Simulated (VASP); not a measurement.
# ScCd15Te16 (a cell with a defect) in VASP: single point with PBE

Aim: the single point of ScCd15Te16 (a cell with a defect) with PBE.

All numbers are computed with VASP 6.6.1; they aren't measurements. Logs are shortened: lines on timing, memory, paths and dates and some standing lists are left out, and cuts for length are marked.

## (1) The cell of the first run

The cell holds a defect, 32 atoms: a = 11.356 Å, b = 11.356 Å, c = 11.356 Å, α = 109.47°, β = 109.47°, γ = 109.47°.

## (2) Single point, PBE, collinear spin

The input, INCAR:

```
SYSTEM = ScCd15Te16
PREC = Accurate
ENCUT = 400
EDIFF = 1E-6
ISMEAR = 0
SIGMA = 0.01
LREAL = Auto
LASPH = .TRUE.
NELM = 200
ALGO = Normal
ISIF = 2
LWAVE = .FALSE.
LCHARG = .FALSE.
ISPIN = 2
MAGMOM = 0.01 0.01 0.01 0.01 0 0 0 0.01 0.01 0.01 0.01 0 0 0 0 0.56 0 0 -0.01 0 0 -0.01 -0.01 0 0 0 0 -0.01 0 0 0 0
LORBIT = 11
NUPDOWN = 1.0
LMAXMIX = 4
GGA = PE
NBANDS = 170
GGA_COMPAT = .FALSE.
```

The input, KPOINTS:

```
Automatic mesh
0
Gamma
  1 1 1
  0.25 0.25 0.25
```

The input, POSCAR:

```
ScCd15Te16
1.0
   -6.5562488700      6.5562488700     -6.5562488700
    6.5562488700      6.5562488700      6.5562488700
    6.5562488700     -6.5562488700     -6.5562488700
Cd Sc Te
15 1 16
Direct
   -0.0025868253     -0.0028590027     -0.0014371623
   -0.0002273574      0.2493391127      0.7474675199
   -0.0037533730      0.4991786563      0.4978690255
   -0.0023332867      0.7499534923      0.2494979654
    0.2500202243      0.0014506367      0.7503387024
    0.2493584044      0.2492402872      0.4983304071
    0.2498385087      0.7512505322     -0.0015926762
    0.5012319265      0.0029413024      0.5032897986
    0.4992627710      0.2476921454      0.2492799208
    0.4982789096      0.4998108482     -0.0028062629
    0.5001391025      0.7510330428      0.7512329306
    0.7495497602      0.0006120926      0.2500302641
    0.7493418254      0.2505473532     -0.0010018413
    0.7490643801      0.5004502492      0.7489799560
    0.7503277519      0.7508344844      0.4997235622
    0.2504865410      0.5006419839      0.2497002881
   -0.0010390886     -0.0006482928      0.7493986365
   -0.0001874850      0.2501339338      0.4984421978
    0.0017717740      0.5007333875      0.2497008395
   -0.0009677663      0.7485623330     -0.0009769152
    0.2488614000      0.0003700885      0.4996043104
    0.2482894427      0.2496207271      0.2472943651
    0.2489023815      0.5000554220     -0.0001631163
    0.2484465988      0.7500262306      0.7484039879
    0.4994581584     -0.0009576849      0.2507321650
    0.5004086011      0.2506836602      0.0002303097
    0.4991161935      0.4995943574      0.7480158503
    0.4992325104      0.7506729752      0.5001519076
    0.7489354926      0.0008680515      0.0001773556
    0.7515043154      0.2523956020      0.7507154920
    0.7475883912      0.5000920781      0.4991381018
    0.7478645223      0.7500187866      0.2489084289
```

Potentials or basis: VASP PAW PBE potentials, release 64 (Cd, Sc_sv, Te).

Launch:

```
$ cat potpaw_PBE.64/Cd/POTCAR potpaw_PBE.64/Sc_sv/POTCAR potpaw_PBE.64/Te/POTCAR > POTCAR
$ mpirun -np 1 vasp_std > vasp.out
```

OUTCAR:

```text
SYSTEM = ScCd15Te16
   PREC = Accurate
   ENCUT = 400
   EDIFF = 1E-6
   ISMEAR = 0
   LREAL = Auto
   LASPH = .TRUE.
   NELM = 200
   ISIF = 2
   ISPIN = 2
   LORBIT = 11
   NUPDOWN = 1.0
   GGA = PE

 ion  position               nearest neighbor table
   1  0.997  0.997  0.999-  20 2.83  29 2.84  17 2.84  22 2.85
   2  1.000  0.249  0.747-  18 2.83  17 2.84  30 2.84  23 2.85
   3  0.996  0.499  0.498-  31 2.83  18 2.84  19 2.85  24 2.85
   4  0.998  0.750  0.249-  32 2.83  20 2.84  21 2.85  19 2.85
   5  0.250  0.001  0.750-  26 2.84  21 2.84  17 2.84  24 2.84
   6  0.249  0.249  0.498-  21 2.83  18 2.84  27 2.84  22 2.85
[... 24 lines left out ...]
  31  0.748  0.500  0.499-  14 2.83   3 2.83  15 2.83   9 2.84
  32  0.748  0.750  0.249-   4 2.83  12 2.84  15 2.84  10 2.84

  LATTYP: Found a body centered cubic cell.
 ALAT       =    13.1124977400

  Lattice vectors:

 A1 = (  -6.5562488700,   6.5562488700,  -6.5562488700)
 A2 = (   6.5562488700,   6.5562488700,   6.5562488700)
 A3 = (   6.5562488700,  -6.5562488700,  -6.5562488700)

Analysis of symmetry for initial positions (statically):
=====================================================================
 Subroutine PRICEL returns:
 Original cell was already a primitive cell.

 Routine SETGRP: Setting up the symmetry group for a
 body centered cubic supercell.

 Subroutine GETGRP returns: Found  1 space group operations
 (whereof  1 operations were pure point group operations)
 out of a pool of 48 trial point group operations.

The static configuration has the point symmetry C_1 .

Analysis of symmetry for dynamics (positions and initial velocities):
=====================================================================
 Subroutine PRICEL returns:
 Original cell was already a primitive cell.

 Routine SETGRP: Setting up the symmetry group for a
 body centered cubic supercell.

 Subroutine GETGRP returns: Found  1 space group operations
 (whereof  1 operations were pure point group operations)
 out of a pool of 48 trial point group operations.

The dynamic configuration has the point symmetry C_1 .

Analysis of structural, dynamic, and magnetic symmetry:
=====================================================================
 Subroutine PRICEL returns:
 Original cell was already a primitive cell.

 Routine SETGRP: Setting up the symmetry group for a
 body centered cubic supercell.

[... 181 lines left out ...]
 Free energy of the ion-electron system (eV)
  ---------------------------------------------------
  ext. energy  EPLUGINS =         0.00000000
  ---------------------------------------------------
  free energy    TOTEN  =       -81.88886989 eV

  energy without entropy =      -81.88886989  energy(sigma->0) =      -81.88886989

 E-fermi :   1.8695     XC(G=0):  -8.4128

 val. band max:        3.9169483390   @ k =   0.2500   0.2500   0.2500
 cond. band min:       4.0170837073   @ k =   0.2500   0.2500   0.2500
 fundamental gap:      0.1001353683
 Fermi energy:         3.9666406851

 spin component 1

 k-point     1 :       0.2500    0.2500    0.2500
  band No.  band energies     occupation
      1     -46.7712      1.00000
      2     -25.5860      1.00000
      3     -25.4063      1.00000
      4     -25.3748      1.00000
      5      -8.6959      1.00000
      6      -8.6828      1.00000
[... 147 lines left out ...]
    154       5.0421      0.00000
    155       5.0444      0.00000
 Fermi energy:         1.8695390147

 spin component 2

 k-point     1 :       0.2500    0.2500    0.2500
  band No.  band energies     occupation
      1     -46.3147      1.00000
      2     -25.4357      1.00000
      3     -24.8081      1.00000
      4     -24.7175      1.00000
      5      -8.6928      1.00000
      6      -8.6796      1.00000
[... 147 lines left out ...]
    154       5.0467      0.00000
    155       5.0507      0.00000
 [bands above 155 left out]

------------------------ aborting loop because EDIFF is reached ----------------------------------------

  FORCE on cell =-STRESS in cart. coord.  units (eV):
  Direction    XX          YY          ZZ          XY          YZ          ZX
  --------------------------------------------------------------------------------------
  -------------------------------------------------------------------------------------
  Total        8.3457730      8.2012513      9.0314234     -0.0118337      0.0279845     -0.0432400
  in kB       11.8618074     11.6563994     12.8363191     -0.0168192      0.0397742     -0.0614569
  external PRESSURE =      12.1181753 kB  Pullay stress =       0.0000000 kB

 VOLUME and BASIS-vectors are now :
 -----------------------------------------------------------------------------
  energy-cutoff  :      400.00
  volume of cell :     1127.27
      direct lattice vectors                 reciprocal lattice vectors
    -6.556248870  6.556248870 -6.556248870     0.000000000  0.076263121 -0.076263121
     6.556248870  6.556248870  6.556248870     0.076263121  0.076263121  0.000000000
     6.556248870 -6.556248870 -6.556248870     0.076263121  0.000000000 -0.076263121

 POSITION                                       TOTAL-FORCE (eV/Angst)
 -----------------------------------------------------------------------------------
      6.54504      6.52997     -6.54861        -0.010489     -0.011050      0.025592
     -0.01945      3.28890     -9.82061        -0.005665      0.010386     -0.018638
      0.00525      6.54023     -6.52305         0.027646      0.001272     -0.055635
      0.01170      9.82206     -3.25984         0.012324     -0.016201     -0.010197
      3.28972     -3.27070     -6.54909        -0.006452     -0.006482     -0.009171
      3.26640      0.00176     -3.26795        -0.033060      0.005701      0.013115
[... 24 lines left out ...]
      1.64983      4.90763     -4.89512        -0.054336      0.026914     -0.022675
      1.64603      8.18859     -1.61778        -0.021690      0.001190      0.044177
 -----------------------------------------------------------------------------------
    total drift:                                0.022984     -0.004361      0.107239

  FREE ENERGIE OF THE ION-ELECTRON SYSTEM (eV)
  ---------------------------------------------------
  free  energy   TOTEN  =       -81.8888698852 eV

  energy  without entropy=      -81.8888698852  energy(sigma->0) =      -81.88886989

 total charge

# of ion       s       p       d       tot
------------------------------------------
    1        0.460   0.296   9.531  10.287
    2        0.466   0.297   9.529  10.292
    3        0.460   0.295   9.531  10.286
    4        0.467   0.296   9.529  10.292
    5        0.461   0.300   9.530  10.291
    6        0.467   0.298   9.529  10.294
[... 24 lines left out ...]
   31        1.348   2.057   0.019   3.424
   32        1.349   2.054   0.019   3.422
--------------------------------------------------
tot         30.699  43.561 144.400 218.660

 magnetization (x)

# of ion       s       p       d       tot
------------------------------------------
    1        0.000   0.000   0.000   0.000
    2        0.008   0.002  -0.000   0.010
    3        0.000   0.000   0.000   0.000
    4        0.009   0.002  -0.000   0.011
    5       -0.000   0.002  -0.000   0.001
    6        0.008   0.002  -0.000   0.009
[... 24 lines left out ...]
   31        0.000   0.002   0.000   0.003
   32        0.001   0.001   0.000   0.002
--------------------------------------------------
tot          0.070  -0.001   0.561   0.630
```

OSZICAR:

```text
N       E                     dE             d eps       ncg     rms          rms(c)
DAV:   1     0.175845225026E+04    0.17585E+04   -0.11018E+05   696   0.120E+03
DAV:   2     0.362605538455E+02   -0.17222E+04   -0.16734E+04   744   0.315E+02
[... 20 lines left out ...]
DAV:  23    -0.818884575674E+02    0.39750E-04   -0.68260E-03   872   0.270E-01    0.101E-01
DAV:  24    -0.818887870686E+02   -0.32950E-03   -0.58375E-04   832   0.619E-02    0.804E-02
DAV:  25    -0.818888491350E+02   -0.62066E-04   -0.59057E-05   824   0.304E-02    0.494E-02
DAV:  26    -0.818888478707E+02    0.12643E-05   -0.28173E-04   848   0.567E-02    0.188E-02
DAV:  27    -0.818888702910E+02   -0.22420E-04   -0.34842E-05   816   0.241E-02    0.136E-02
DAV:  28    -0.818888698852E+02    0.40585E-06   -0.54459E-06   632   0.788E-03
   1 F= -.81888870E+02 E0= -.81888870E+02  d E =-.814136E-13  mag=     1.0000
```

stdout:

```text
POSCAR found type information on POSCAR CdScTe
 POSCAR found :  3 types and      32 ions
 scaLAPACK will be used
 LDA part: xc-table for (Slater+PW92), standard interpolation
 POSCAR, INCAR and KPOINTS ok, starting setup
 FFT: planning ... GRIDC
 FFT: planning ... GRID_SOFT
 FFT: planning ... GRID
 WAVECAR not read
 entering main loop
```

Wall time 42 min (1 thread of Intel Xeon 8259CL, shared host); peak memory 1.5 GiB.

Results:

```
Free energy                                           : -81.8889 eV
Pressure                                              : 1.2 GPa
Largest force                                         : 0.068 eV/Å
Net moment                                            : 1.00 μB per cell
Site moments                                          : Cd +0.00, +0.01, -0.00 (each value once); Sc +0.55; Te +0.00, -0.01 (each value once) μB
Valence electrons inside the program's atomic spheres : Cd 10.29, 10.30 (each value once); Sc 9.42; Te 3.42, 3.45 (each value once)
```

Forces on the atoms (eV/Å):
```
Cd  -0.010 -0.011  0.026
Cd  -0.006  0.010 -0.019
Cd   0.028  0.001 -0.056
Cd   0.012 -0.016 -0.010
Cd  -0.006 -0.006 -0.009
Cd  -0.033  0.006  0.013
Cd  -0.032 -0.006 -0.016
Cd   0.004  0.005  0.038
Cd  -0.006 -0.025  0.022
Cd  -0.022  0.005 -0.053
Cd   0.008  0.010  0.022
Cd  -0.003 -0.009  0.003
Cd   0.039 -0.002 -0.021
Cd   0.005  0.000 -0.015
Cd   0.039 -0.005  0.029
Sc  -0.001  0.009 -0.038
Te   0.024  0.033 -0.048
Te   0.014  0.015  0.065
Te  -0.006 -0.011  0.023
Te   0.036  0.018  0.018
Te  -0.018 -0.016 -0.043
Te   0.025  0.019 -0.016
Te   0.006  0.004  0.031
Te  -0.019  0.002  0.058
Te   0.004 -0.012 -0.045
Te   0.020 -0.003  0.060
Te   0.034 -0.023 -0.015
Te  -0.020 -0.013 -0.004
Te   0.002  0.013 -0.049
Te  -0.043 -0.019  0.025
Te  -0.054  0.027 -0.023
Te  -0.022  0.001  0.044
```

Stress tensor (GPa, compression positive):
```
 1.19  0.00 -0.01
 0.00  1.17  0.00
-0.01  0.00  1.28
```

Caveat: the k points lie up to 0.68 Å⁻¹ apart; spin-orbit coupling is left out, which moves the levels of the heavy elements; the total moment is fixed, so each spin has its own Fermi level and the state may be an excited one.
